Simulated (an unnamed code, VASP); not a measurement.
One calculation of SiC8, two programs

INCAR

```
ALGO = Normal
DIPOL = 0.5 0.5 0.252
EDIFF = 1E-6
ENCUT = 520
GGA = PE
IDIPOL = 3
ISIF = 2
ISMEAR = 0
ISPIN = 2
IVDW = 12
LASPH = True
LCHARG = False
LDIPOL = True
LORBIT = 11
LREAL = False
LWAVE = False
MAGMOM = 0 0 0 0 0 0 0 0 2
NBANDS = 32
NELM = 150
PREC = Accurate
SIGMA = 0.1
```

The input KPOINTS:

```
k-points
0
Gamma
  6 6 1
```

Contents of POSCAR:

```
SiC8
1.0
    4.9313354216      0.0000000001      0.0000000000
   -2.4656677109      4.2706617497      0.0000000000
    0.0000000000      0.0000000000     17.3000330561
C Si
8 1
Direct
    0.3333333333      0.1666666667      0.2312153418
    0.3333333333      0.6666666667      0.2312153418
    0.8333333333      0.1666666667      0.2312153418
    0.8333333333      0.6666666667      0.2312153418
    0.1666666667      0.3333333333      0.2312134310
    0.1666666667      0.8333333333      0.2312134310
    0.6666666667      0.3333333333      0.2312134310
    0.6666666667      0.8333333333      0.2312134310
    0.3333333333      0.2500000000      0.4219664224
```

Input for the unnamed code:

```yaml
crystal:
  lattice:
    - [4.9313354216, 1.0e-10, 0.0]
    - [-2.4656677109, 4.2706617497, 0.0]
    - [0.0, 0.0, 17.3000330561]
  atoms:
    - { symbol: C, position: [0.3333333333, 0.1666666667, 0.2312153418] }
    - { symbol: C, position: [0.3333333333, 0.6666666667, 0.2312153418] }
    - { symbol: C, position: [0.8333333333, 0.1666666667, 0.2312153418] }
    - { symbol: C, position: [0.8333333333, 0.6666666667, 0.2312153418] }
    - { symbol: C, position: [0.1666666667, 0.3333333333, 0.231213431] }
    - { symbol: C, position: [0.1666666667, 0.8333333333, 0.231213431] }
    - { symbol: C, position: [0.6666666667, 0.3333333333, 0.231213431] }
    - { symbol: C, position: [0.6666666667, 0.8333333333, 0.231213431] }
    - { symbol: Si, position: [0.3333333333, 0.25, 0.4219664224], spin: 2.0 }
basis:
  ecutwfc: 420
kpoints:
  mp_grid: { grid: [6, 6, 1] }
hamiltonian:
  xc: pbe
  dispersion: d3bj
scf:
  occupations: { method: gaussian, width: 0.1 }
output:
  forces: true
  eigenvalues: true
  populations: true
magnetization:
  spin_polarized: true
efield:
  axis: 3
  dipole_correction: true
  ramp_width: 0.04
```

Alike in both runs: task single point; functional PBE; dispersion D3(BJ); k mesh 6 × 6 × 1; occupations gaussian, width 0.1 eV; collinear spin.

|  | VASP | unnamed code |
| --- | --- | --- |
| version | VASP 6.6.1 | unnamed code |
| potentials or method | VASP PAW PBE potentials, release 64 (C, Si) | scalar-relativistic, plane waves, PAW |
| plane-wave cutoff (eV) | 520 | 420 |
| valence electrons in the cell | 36 | 36 |

The unnamed code gave:

```
gap on the k mesh at the Fermi level (eV)                     : none
rms of the force components (eV/Å)                            : 0.040
net moment per atom (μB)                                      : 0.22
size of the moment on the site where the two differ most (μB) : 1.16
```

Problem. Estimate VASP's values.

Solution. gap on the k mesh at the Fermi level (eV): none; rms of the force components (eV/Å): 0.040; net moment per atom (μB): 0.22; size of the moment on the site where the two differ most (μB): 0.55.

Site moments also hang on the region over which each program counts them. Atom by atom the forces differ by 0.000 eV/Å (rms over components). A gap of «none» marks a metal or a gap that the smearing closes.

Run times:

- unnamed code: 73 s of wall time on 1 thread of an Arm Neoverse V1, started by `dft run input.yaml --threads 1 --pin off --max-ram 3072MiB --backend cpu --events-out ev --progress --plain --runs-dir out`.

Each time is that of a single run on a shared host, so it is rough. A time includes anything else that the run computed. The unnamed code was a development build. These times show the scale of the cost.
